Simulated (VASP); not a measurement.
# Ti (C2/c) in VASP: single point with PBE

Aim: the single point of Ti with PBE.

Program: VASP 6.6.1. These are calculated values, not measurements. Logs are shortened: lines on timing, memory, paths and dates and some standing lists are left out, and cuts for length are marked.

## 1. The cell of the first run

The typed cell holds 2 atoms: a = 3.016 Å, b = 3.016 Å, c = 5.647 Å, α = 105.47°, β = 105.47°, γ = 120.02°.

## 2. Single point, PBE (18.81 Å³/atom)

INCAR reads:

```
PREC     = Accurate       # precision mode
ENCUT    = 520            # plane-wave cutoff, eV
EDIFF    = 1E-6           # SCF threshold, eV
ISMEAR   = -1             # smearing method
SIGMA    = 0.1            # smearing width, eV
LREAL    = False          # projectors in reciprocal space
LASPH    = True           # aspherical terms in the spheres
NELM     = 100            # most SCF steps
ALGO     = Normal         # electronic algorithm
ISIF     = 2              # what is computed and relaxed
LWAVE    = False          # write WAVECAR
LCHARG   = False          # write CHGCAR
GGA      = PE             # functional
NBANDS   = 19             # bands
```

KPOINTS reads:

```
Automatic mesh
0
Gamma
  23 23 11
```

POSCAR reads:

```
Ti
1.0
   -2.0292882368      1.6650632784      1.4853498007
    1.6650632784     -2.0292882368      1.4853498007
    3.6914652675      3.6914652675     -2.1524284792
Ti
2
Direct
    0.9584732483      0.0415267517      0.0000000000
    0.7915267517      0.2084732483      0.5000000000
```

Potentials or basis: VASP PAW PBE potentials, release 64 (Ti_sv).

Launch:

```
cat potpaw_PBE.64/Ti_sv/POTCAR > POTCAR
mpirun -np 1 vasp_std > vasp.out
```

OUTCAR:

```text
PREC = Accurate
   ENCUT = 520
   EDIFF = 1E-6
   ISMEAR = -1
   LREAL = False
   LASPH = True
   NELM = 100
   ISIF = 2
   GGA = PE

 ion  position               nearest neighbor table
   1  0.958  0.042  0.000-
   2  0.792  0.208  0.500-

  Warning from LATTYP: Got some problem with cell dimensions!
  Tried to take original basis but could not verify dimensions!
  LATTYP: Found a base centered monoclinic cell.
 ALAT       =     3.0150250020
 B/A-ratio  =     1.7328552876
 C/A-ratio  =     1.5840820141
 COS(beta)  =    -0.0004937374

  Lattice vectors:

 A1 = (   2.0292882368,  -1.6650632784,  -1.4853498007)
 A2 = (  -1.6650632784,   2.0292882368,  -1.4853498007)
 A3 = (   3.3272403091,   3.3272403091,   0.8182711222)

Analysis of symmetry for initial positions (statically):
=====================================================================
 Subroutine PRICEL returns:
 Original cell was already a primitive cell.

 Routine SETGRP: Setting up the symmetry group for a
 base centered monoclinic supercell.

 Subroutine GETGRP returns: Found  4 space group operations
 (whereof  2 operations were pure point group operations)
 out of a pool of  4 trial point group operations.

The static configuration has the point symmetry C_2 .
 The point group associated with its full space group is C_2h.

Analysis of symmetry for dynamics (positions and initial velocities):
=====================================================================
 Subroutine PRICEL returns:
 Original cell was already a primitive cell.

 Routine SETGRP: Setting up the symmetry group for a
 base centered monoclinic supercell.

 Subroutine GETGRP returns: Found  4 space group operations
 (whereof  2 operations were pure point group operations)
 out of a pool of  4 trial point group operations.

The dynamic configuration has the point symmetry C_2 .
 The point group associated with its full space group is C_2h.

 Subroutine INISYM returns: Found  4 space group operations
 (whereof  2 operations are pure point group operations),
 and found     1 'primitive' translations

----------------------------------------------------------------------------------------

                                     Primitive cell

  volume of cell :      37.6169

  direct lattice vectors                    reciprocal lattice vectors
    -2.029288237  1.665063278  1.485349801    -0.029646788  0.241036712  0.362538671
     1.665063278 -2.029288237  1.485349801     0.241036712 -0.029646788  0.362538671
     3.691465267  3.691465267 -2.152428479     0.145876151  0.145876151  0.035770520

  length of vectors
     3.016075347  3.016075347  5.646838053     0.436362139  0.436362139  0.209378205

  position of ions in fractional coordinates (direct lattice)
     0.958473248  0.041526752  0.000000000
     0.791526752  0.208473248  0.500000000

  ion indices of the primitive-cell ions
   primitive index   ion index
                 1           1
                 2           2

----------------------------------------------------------------------------------------

 KPOINTS: Automatic mesh

Automatic generation of k-mesh.
 Grid dimensions read from file:
 generate k-points for:   23   23   11

 Generating k-lattice:

  Cartesian coordinates                     Fractional coordinates (reciprocal lattice)
    -0.001288991  0.010479857  0.015762551     0.043478261 -0.000000000  0.000000000
     0.010479857 -0.001288991  0.015762551    -0.000000000  0.043478261  0.000000000
     0.013261468  0.013261468  0.003251865    -0.000000000 -0.000000000  0.090909091

  Length of vectors
     0.018972267  0.018972267  0.019034382

  Shift w.r.t. Gamma in fractional coordinates (k-lattice)
     0.000000000  0.000000000  0.000000000

 Subroutine IBZKPT returns following result:
 ===========================================

 Found   1524 irreducible k-points:

 Following reciprocal coordinates:
            Coordinates               Weight
  0.000000  0.000000  0.000000      1.000000
  0.043478 -0.000000  0.000000      4.000000
  0.086957  0.000000 -0.000000      4.000000
  0.130435 -0.000000  0.000000      4.000000
  0.173913 -0.000000  0.000000      4.000000
  0.217391 -0.000000  0.000000      4.000000
[... 16 lines left out ...]
  0.478261  0.043478  0.000000      4.000000
 -0.478261  0.043478  0.000000      4.000000
 [... further k-points ...]
   k-points           NKPTS =   1524   k-points in BZ     NKDIM =   1524   number of bands    NBANDS=     19
   number of dos      NEDOS =    301   number of ions     NIONS =      2
   total plane-waves  NPLWV =  24192
   dimension x,y,z NGX =    24 NGY =   24 NGZ =   42
   dimension x,y,z NGXF=    48 NGYF=   48 NGZF=   84
   ions per type =               2
   NGX,Y,Z   is equivalent  to a cutoff of  13.23, 13.23, 12.37 a.u.
   NGXF,Y,Z  is equivalent  to a cutoff of  26.46, 26.46, 24.73 a.u.
 SYSTEM =  unknown system
   PREC   = accura    normal or accurate (medium, high low for compatibility)
   ISTART =      0    job   : 0-new  1-cont  2-samecut
   ICHARG =      2    charge: 1-file 2-atom 10-const
   ISPIN  =      1    spin polarized calculation?
   LNONCOLLINEAR =      F non collinear calculations
   LSORBIT =      F    spin-orbit coupling
   LASPH  =      T    aspherical Exc in radial PAW
   ENCUT  =  520.0 eV  38.22 Ry    6.18 a.u.   5.61  5.61 10.50*2*pi/ulx,y,z
   NELM   =    100;   NELMIN=  2; NELMDL= -5     # of ELM steps
   EDIFF  = 0.1E-05   stopping-criterion for ELM
   LREAL  =      F    real-space projection
   EDIFFG = 0.1E-04   stopping-criterion for IOM
   NSW    =      0    number of steps for IOM
   IBRION =     -1    ionic relax: 0-MD 1-quasi-New 2-CG
   NFREE  =      0    steps in history (QN), initial steepest desc. (CG)
   ISIF   =      2    stress and relaxation
   ISYM   =      2    0-nonsym 1-usesym 2-fastsym
   POTIM  = 0.5000    time-step for ionic-motion
   TEBEG  =    0.0;   TEEND  =   0.0 temperature during run
   PSTRESS=    0.0 pullay stress
   NELECT =      24.0000    total number of electrons
   NUPDOWN=      -1.0000    fix difference up-down
   EMIN   =  10.00;   EMAX   =-10.00  energy-range for DOS
   EFERMI =   0.00;   METHOD = LEGACY
   ISMEAR =    -1;   SIGMA  =   0.10  broadening in eV -4-tet -1-fermi 0-gaus
   EFERMI_NEDOS =   21; number of points for ismear=-14 and -15
   IALGO  =     38    algorithm
   IMIX   =      4    mixing-type and parameters
     AMIX     =   0.40;   BMIX     =  1.00
     AMIX_MAG =   1.60;   BMIX_MAG =  1.00
  volume/ion in A,a.u.               =      18.81       126.93
  Fermi-wavevector in a.u.,A,eV,Ry     =   1.409346  2.663278 27.024663  1.986257
  Thomas-Fermi vector in A             =   2.531411
   LORBIT       =      0    0 simple, 1 ext, 2 COOP (PROOUT), +10 PAW based schemes
   GGA     = PE    functional components
   LHFCALC =     F    Hartree Fock is set to
   AEXX    =    0.0000 exact exchange contribution
   IVDW    =     0    specifies the selected vdW correction
   LEPSILON=     F    determine dielectric tensor
   LRPA    =     F    only Hartree local field effects (RPA)
 non-spin polarized calculation
  energy-cutoff  :      520.00
  volume of cell :       37.62
 maximum number of plane-waves:      1033
   NGX = 11   NGY = 11   NGZ = 21

 number of electron      24.0000001 magnetization

 Free energy of the ion-electron system (eV)
  ---------------------------------------------------
  ext. energy  EPLUGINS =         0.00000000
  ---------------------------------------------------
  free energy    TOTEN  =       -15.63685337 eV

  energy without entropy =      -15.55177164  energy(sigma->0) =      -15.59431251

 E-fermi :   7.4985     XC(G=0): -11.1267

 val. band max:        7.4975441481   @ k =  -0.3043  -0.3913   0.3636
 cond. band min:       7.4995562640   @ k =   0.3478   0.2174  -0.0000
 fundamental gap:      0.0020121159
 Fermi energy:         7.4984822455

 k-point     1 :       0.0000    0.0000    0.0000
  band No.  band energies     occupation
      1     -49.4706      2.00000
      2     -49.3720      2.00000
      3     -25.9716      2.00000
      4     -25.4776      2.00000
      5     -25.4769      2.00000
      6     -25.4262      2.00000
[... 11 lines left out ...]
     18       9.0105      0.00000
     19      10.3777      0.00000

 k-point     2 :       0.0435   -0.0000    0.0000
  band No.  band energies     occupation
      1     -49.4688      2.00000
      2     -49.3720      2.00000
      3     -25.9660      2.00000
      4     -25.4833      2.00000
      5     -25.4792      2.00000
      6     -25.4306      2.00000
[... 11 lines left out ...]
     18       8.9993      0.00000
     19      10.3951      0.00000

 k-point     3 :       0.0870    0.0000   -0.0000
  band No.  band energies     occupation
      1     -49.4635      2.00000
      2     -49.3718      2.00000
      3     -25.9498      2.00000
      4     -25.5011      2.00000
      5     -25.4845      2.00000
      6     -25.4484      2.00000
[... 11 lines left out ...]
     18       9.0054      0.00000
     19      10.4323      0.00000

 k-point     4 :       0.1304   -0.0000    0.0000
  band No.  band energies     occupation
      1     -49.4552      2.00000
      2     -49.3714      2.00000
      3     -25.9249      2.00000
      4     -25.5287      2.00000
      5     -25.4924      2.00000
      6     -25.4854      2.00000
[... 407 lines left out ...]
     18      10.5949      0.00000
     19      10.9467      0.00000

 k-point    23 :       0.4783    0.0435    0.0000
  band No.  band energies     occupation
      1     -49.3711      2.00000
      2     -49.3690      2.00000
      3     -25.8905      2.00000
      4     -25.8828      2.00000
      5     -25.5616      2.00000
      6     -25.5512      2.00000
[... 11 lines left out ...]
     18      10.6018      0.00000
     19      11.0049      0.00000

 k-point    24 :      -0.4783    0.0435    0.0000
  band No.  band energies     occupation
      1     -49.3745      2.00000
      2     -49.3675      2.00000
      3     -25.8907      2.00000
      4     -25.8671      2.00000
      5     -25.5741      2.00000
      6     -25.5423      2.00000
[... 11 lines left out ...]
     18      10.6296      0.00000
     19      10.8298      0.00000

 [... further k-points ...]

------------------------ aborting loop because EDIFF is reached ----------------------------------------

  FORCE on cell =-STRESS in cart. coord.  units (eV):
  Direction    XX          YY          ZZ          XY          YZ          ZX
  --------------------------------------------------------------------------------------
  -------------------------------------------------------------------------------------
  Total       -1.7812204     -1.7812204     -1.7653047     -0.0141719     -0.0070698     -0.0070698
  in kB      -75.8657188    -75.8657188    -75.1878390     -0.6036083     -0.3011162     -0.3011149
  external PRESSURE =     -75.6397589 kB  Pullay stress =       0.0000000 kB

 VOLUME and BASIS-vectors are now :
 -----------------------------------------------------------------------------
  energy-cutoff  :      520.00
  volume of cell :       37.62
      direct lattice vectors                 reciprocal lattice vectors
    -2.029288237  1.665063278  1.485349801    -0.029646788  0.241036712  0.362538671
     1.665063278 -2.029288237  1.485349801     0.241036712 -0.029646788  0.362538671
     3.691465267  3.691465267 -2.152428479     0.145876151  0.145876151  0.035770520

 POSITION                                       TOTAL-FORCE (eV/Angst)
 -----------------------------------------------------------------------------------
     -1.87587      1.51165      1.48535         0.000555     -0.000555      0.000000
      0.58662      2.74062      0.40914        -0.000555      0.000555     -0.000000
 -----------------------------------------------------------------------------------
    total drift:                               -0.000000      0.000000      0.000000

  FREE ENERGIE OF THE ION-ELECTRON SYSTEM (eV)
  ---------------------------------------------------
  free  energy   TOTEN  =       -15.6368533724 eV

  energy  without entropy=      -15.5517716394  energy(sigma->0) =      -15.59431251
```

Wall time 19 min (1 thread of Oxide Virtual Turin-like, shared host); peak memory 0.85 GiB.

What came out:

- Free energy: -15.6369 eV
- Pressure: -7.6 GPa
- Band gap on the k mesh: zero (bands 12 and 13 overlap by 1.07 eV)

Stress tensor (GPa, compression positive):
```
-7.59 -0.06 -0.03
-0.06 -7.59 -0.03
-0.03 -0.03 -7.52
```

Levels at points of the mesh, in eV from the Fermi level:
| k point | band 10 | band 11 | band 12 | band 13 | band 14 | band 15 |
| --- | --- | --- | --- | --- | --- | --- |
| (0.00, 0.00, 0.00) | -2.48 | 0.61 | 0.75 | 0.75 | 0.85 | 1.19 |

Caveat: the cell stands under tension.
